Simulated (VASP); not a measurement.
Set up this calculation in VASP 6.6.1, as the native input.

```yaml
Task: single point
Functional: LDA
Potentials_or_basis: VASP PAW LDA potentials, release 64 (V_sv, Cu, S)
Cutoff: 520 eV
k_mesh: 4 × 4 × 4
Occupations: fermi-dirac, width 0.1 eV
Spin: collinear spin, ferromagnetic start
Starting_moments: "[1.0, 0.0, 0.0, 0.0, 0.0, 0.0, 0.0, 0.0] μB"
Dipole_correction: no
Further_INCAR_settings: ALGO = Normal; EDIFF = 1e-06; NBANDS = 49
```

The structure of VCu3S4 lies in POSCAR:

```
VCu3S4
1.0
    5.3912000000      0.0000000000      0.0000000000
    0.0000000000      5.2197971241      0.0000000000
    0.0000000000      0.0000000000      5.2197971241
V Cu S
1 3 4
Direct
    0.0000000000      0.0000000000      0.0000000000
    0.5000000000      0.0000000000      0.0000000000
    0.0000000000      0.5000000000      0.0000000000
    0.0000000000      0.0000000000      0.5000000000
    0.2383182021      0.2398907799      0.2398907799
    0.2383182021      0.7601092201      0.7601092201
    0.7616817979      0.7601092201      0.2398907799
    0.7616817979      0.2398907799      0.7601092201
```

The input as run:

INCAR

```
PREC = Accurate ; ENCUT = 520
EDIFF = 1E-6 ; ISMEAR = -1
SIGMA = 0.1 ; LREAL = False
LASPH = True ; NELM = 150
ALGO = Normal ; ISIF = 2
LWAVE = False ; LCHARG = True
ISPIN = 2 ; MAGMOM = 1 0 0 0 0 0 0 0
LORBIT = 11 ; LMAXMIX = 4
LELF = True ; LVHAR = True
NBANDS = 49
```

KPOINTS

```
Automatic mesh
0
Gamma
  4 4 4
```

Potentials or basis: VASP PAW LDA potentials, release 64 (V_sv, Cu, S).

The run is started by

```console
$ cat potpaw_LDA.64/V_sv/POTCAR potpaw_LDA.64/Cu/POTCAR potpaw_LDA.64/S/POTCAR > POTCAR
$ mpirun -np 1 vasp_std > vasp.out
```

Results of the run:

```
Pressure                                              : -0.9 GPa
Largest force                                         : 0.010 eV/Å
Band gap on the k mesh                                : 0.95 eV (least direct gap 1.36 eV)
Net moment                                            : 0.00 μB per cell
Valence electrons inside the program's atomic spheres : V 11.88; Cu 10.09, 10.13 (each value once); S 3.71
```

Caveat: the moments typed at the start vanished in this run.

Run time: 7.4 min on 1 thread of AMD EPYC 7R43 64-Core Processor (Zen 3), with other jobs on the host, peak memory 0.3 GiB.
